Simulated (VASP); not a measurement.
A run of VASP 6.6.1 is set up as follows.

The input INCAR:

```
SYSTEM = Cu
PREC = Accurate
ENCUT = 600
EDIFF = 1E-6
ISMEAR = 0
SIGMA = 0.1
LREAL = .FALSE.
LASPH = .TRUE.
NELM = 120
ALGO = Normal
ISIF = 2
LWAVE = .FALSE.
LCHARG = .FALSE.
GGA = CA
NBANDS = 12
GGA_COMPAT = .FALSE.
```

Contents of KPOINTS:

```
Automatic mesh
0
G
  20 20 20
  0 0 0
```

POSCAR

```
Cu
1.0
    0.0000000000      1.7589678506      1.7589678506
    1.7589678506      0.0000000000      1.7589678506
    1.7589678506      1.7589678506      0.0000000000
Cu
1
Direct
    0.0000000000      0.0000000000      0.0000000000
```

Potentials or basis: VASP PAW LDA potentials, release 64 (Cu).

The run is started by

```bash
$ cat potpaw_LDA.64/Cu/POTCAR > POTCAR
$ mpirun -np 1 vasp_std > vasp.out
```

Q: What does it give for the band gap on the k mesh?

A: Zero (an odd number of electrons rules out a gap without spin polarisation).

Q: Predict the pressure.

A: 1.0 GPa.

Cost: the LDA single point behind this took 32 s on one MPI rank of Intel Xeon 8481C. The host was shared, so the time is rough.
